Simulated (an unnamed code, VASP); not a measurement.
WC: VASP beside the unnamed code

```
W C
1.0
    -1.46052   -2.53428    2.82621
     1.49817    2.48545    2.80213
    -4.36831    2.46961   -0.05068
W C
4 4
Cartesian
  -2.9018 -0.0418 2.7950
  0.0029 0.0024 0.0001
  0.0218 -0.0220 2.8141
  -1.4224 2.4680 2.7828
  -1.4309 0.7842 4.2042
  -2.8942 3.2980 1.3587
  -4.3738 0.7882 1.3710
  -1.4498 0.8084 1.3903
```

Change from the starting cell: all atoms moved at random, sigma 0.25 Å a component, cell strained at random, sigma 0.01; relaxed back.

Alike in both runs: functional PBE; k mesh 8 × 8 × 8; occupations gaussian, width 0.15 eV; no spin polarisation.

The unnamed code relaxed the structure, and its values are those at the end. VASP's run is a single point on that final structure, the one shown.

```csv
,VASP,unnamed code
version,VASP 6.6.1,unnamed code
potentials or method,"VASP PAW PBE potentials, release 64 (W_sv, C)","scalar-relativistic, plane waves, PAW"
plane-wave cutoff (eV),520,420
valence electrons in the cell,72,72
```

The unnamed code gave:

| Property | Result |
| --- | --- |
| gap on the k mesh at the Fermi level (eV) | none |
| pressure (GPa) | 9.9 |
| rms of the force components (eV/Å) | 0.005 |

Problem. What did VASP give for the same quantities?

Solution. gap on the k mesh at the Fermi level (eV): none; pressure (GPa): 11.1; rms of the force components (eV/Å): 0.005.

A gap of «none» marks a metal or a gap that the smearing closes. The unnamed code's warnings: stress scf threshold loose.

Neither program's run includes spin-orbit coupling.

Time and hardware:

|  | VASP | unnamed code |
| --- | --- | --- |
| wall time | not given | 5.5 min |
| run on | 1 core | 2 threads |
| processor | Intel Xeon 8259CL | Arm Neoverse V2 |
| launch command | `mpirun -np 1 vasp_std > vasp.out` | `dft run input.yaml --threads 2 --pin off --max-ram 5120MiB --backend cpu --events-out ev --progress --plain --runs-dir out` |

Each run was timed once on a host shared with other jobs, which can slow it. The unnamed code's time covers its whole relaxation, of 6 steps. The unnamed code was a development build.
